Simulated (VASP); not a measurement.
Set up this calculation in VASP 6.6.1, as the native input.

- Task: single point
- Functional: PBE
- Potentials or basis: VASP PAW PBE potentials, release 64 (Ge_d, Cu, Be)
- Cutoff: 600 eV
- k mesh: 5 × 5 × 2
- Occupations: fermi-dirac, width 0.1 eV
- Spin: no spin polarisation
- Dipole correction: no
- Further INCAR settings: ALGO = Normal; EDIFF = 1e-06; NBANDS = 54

The structure of Be2CuGe2 lies in POSCAR:

```
Be2CuGe2
1.0
    3.7381310000      0.0000000000      0.0000000000
    0.0000000000      3.7381310000      0.0000000000
    0.0000000000      0.0000000000      9.2244440000
Ge Cu Be
4 2 4
Direct
    0.2500000000      0.2500000000      0.3680000000
    0.7500000000      0.7500000000      0.6320000000
    0.7500000000      0.2500000000      0.0000000000
    0.2500000000      0.7500000000      0.0000000000
    0.2500000000      0.2500000000      0.7490000000
    0.7500000000      0.7500000000      0.2510000000
    0.2500000000      0.2500000000      0.1080000000
    0.7500000000      0.7500000000      0.8920000000
    0.7500000000      0.2500000000      0.5000000000
    0.2500000000      0.7500000000      0.5000000000
```

These files were run (other wordings do the same):

INCAR

```
SYSTEM = Be2CuGe2
  PREC = Accurate
  ENCUT = 600
  EDIFF = 1E-6
  ISMEAR = -1
  SIGMA = 0.1
  LREAL = .FALSE.
  LASPH = .TRUE.
  NELM = 120
  ALGO = Normal
  ISIF = 2
  LWAVE = .FALSE.
  LCHARG = .TRUE.
  GGA = PE
  LELF = .TRUE.
  LVHAR = .TRUE.
  NBANDS = 54
  GGA_COMPAT = .FALSE.
```

KPOINTS

```
Automatic mesh
0
G
  5 5 2
  0 0 0
```

Potentials or basis: VASP PAW PBE potentials, release 64 (Ge_d, Cu, Be).

Run with:

```sh
$ cat potpaw_PBE.64/Ge_d/POTCAR potpaw_PBE.64/Cu/POTCAR potpaw_PBE.64/Be/POTCAR > POTCAR
$ mpirun -np 1 vasp_std > vasp.out
```

It gave:

```yaml
Pressure: 15.3 GPa
Largest_force: 4.053 eV/Å
Band_gap_on_the_k_mesh: zero (bands 43 and 44 overlap by 1.71 eV)
```

Caveat: the cell stands under pressure; forces of over 1 eV/Å act on the atoms, so gaps and moduli don't describe the material at rest.

It took 2.4 min on 1 thread of Intel Xeon 8481C (shared host), peak memory 0.3 GiB.
